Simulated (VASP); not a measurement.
Input of a VASP 6.6.1 run:

INCAR

```
SYSTEM = CuMo18S36
ALGO     = Normal         ! electronic algorithm
EDIFF    = 1E-6           ! SCF threshold, eV
ENCUT    = 520            ! plane-wave cutoff, eV
GGA      = PE             ! functional
GGA_COMPAT= .False.      
ISIF     = 2              ! what is computed and relaxed
ISMEAR   = -1             ! smearing method
ISPIN    = 2              ! spin polarisation
LASPH    = .True.         ! aspherical terms in the spheres
LCHARG   = .False.        ! write CHGCAR
LMAXMIX  = 4              ! l up to which the mixer works
LORBIT   = 11             ! projections on sites
LREAL    = Auto         
LWAVE    = .False.        ! write WAVECAR
MAGMOM   = 0.04 0.04 0.04 0.05 0.01 0.05 0.05 0.04 0.04 0.04 0.05 0.01 0.05 0.01 0.01 0.05 0.01 0.01 0 0 0.01 0.01 0 0.01 0.01 0 0 0.01 0 0 0.01 0 0 0.01 0 0 0.01 0.01 0.01 0 0 0 0.01 0 0 0 0 0.01 0 0 0 0 0 0 0.05 ! initial moments
NBANDS   = 276            ! bands
NELM     = 200            ! most SCF steps
NUPDOWN  = 1.0            ! fixed moment
PREC     = Accurate       ! precision mode
SIGMA    = 0.01           ! smearing width, eV
```

Contents of KPOINTS:

```
k-points
0
Gamma
  1 1 1
  0 0 0
```

File POSCAR:

```
CuMo18S36
1.0
    9.3669868000      0.0000000800      0.0000000000
   -4.6834934700      8.1120484800      0.0000000000
    0.0000000000      0.0000000000     12.0827026900
Mo S Cu
18 36 1
Direct
    0.2219003447      0.1107071042      0.2538590065
    0.1106374354      0.2219631531      0.7460281558
    0.2219517540      0.4445132102      0.2538425356
    0.1098826359      0.5565297355      0.7456347180
    0.2222263771      0.7777758744      0.2523224540
    0.1098395417      0.8866346484      0.7456424488
    0.5564833314      0.1099743371      0.2542539268
    0.4444547784      0.2220056641      0.7460562863
    0.5557161988      0.4445027001      0.2538455982
    0.4444272689      0.5557524219      0.7460367768
    0.5564967613      0.7798345526      0.2542519142
    0.4441316022      0.8887251568      0.7475881130
    0.8865757173      0.1099170207      0.2542602955
    0.7776836776      0.2222736007      0.7475718576
    0.8886590588      0.4442056134      0.2523039300
    0.7797543326      0.5565504761      0.7456323137
    0.8886712109      0.7777544948      0.2523264471
    0.7776775756      0.8887207561      0.7475760767
    0.2217137218      0.1102915312      0.6174760130
    0.1102181873      0.2217727252      0.3824199488
    0.2215288653      0.1099796294      0.8752117665
    0.1099084686      0.2215951240      0.1246866810
    0.2217020651      0.4447207291      0.6174698431
    0.1102720504      0.5561552950      0.3822320636
    0.2215180750      0.4448203488      0.8751825285
    0.1113559251      0.5551264118      0.1233219614
    0.2227064014      0.7780289007      0.6168911691
    0.1102328654      0.8873731894      0.3822728338
    0.2211883652      0.7772293934      0.8761396901
    0.1113237512      0.8895268300      0.1233179027
    0.5560779150      0.1103250058      0.6176560535
    0.4446636072      0.2217836040      0.3824114573
    0.5550494219      0.1113934445      0.8765874409
    0.4447657941      0.2216117571      0.1247022700
    0.5561367592      0.4447432313      0.6174596974
    0.4447011125      0.5562087697      0.3824224085
    0.5564227170      0.4448754024      0.8752134773
    0.4448341032      0.5565116891      0.1246814003
    0.5560739919      0.7791122582      0.6176311272
    0.4436832075      0.8884971863      0.3830025290
    0.5550146631      0.7769323239      0.8765745459
    0.4451336544      0.8892497126      0.1237622194
    0.8872938276      0.1102906933      0.6176189081
    0.7779702574      0.2227888991      0.3829972504
    0.8894485035      0.1113799131      0.8765793109
    0.7771915895      0.2212729174      0.1237556054
    0.8884075275      0.4437249821      0.6168882320
    0.7790544563      0.5561458182      0.3822647953
    0.8891629644      0.4451868646      0.8761235498
    0.7769051429      0.5551103248      0.1233125579
    0.8883777001      0.7780195411      0.6168968739
    0.7779504575      0.8884451929      0.3829975862
    0.8891200658      0.7772332444      0.8761315251
    0.7771801181      0.8891995370      0.1237734412
    0.3331840874      0.3332968739     -0.0000496308
```

Potentials or basis: VASP PAW PBE potentials, release 64 (Mo_sv, S, Cu).

Run with:

```sh
$ cat potpaw_PBE.64/Mo_sv/POTCAR potpaw_PBE.64/S/POTCAR potpaw_PBE.64/Cu/POTCAR > POTCAR
$ mpirun -np 1 vasp_gam > vasp.out
```

(1) Estimate the pressure.

(2) What does it give for the largest force?

Answers

(1) 8.5 GPa.

(2) 0.021 eV/Å.

Caveat: the k points lie up to 0.77 Å⁻¹ apart; the total moment is fixed, so each spin has its own Fermi level and the state may be an excited one.

The PBE single point behind this (55 atoms in its input) took 17 min on one MPI rank of Intel Xeon Platinum 8488C (Sapphire Rapids). The host was shared, so the time is rough.
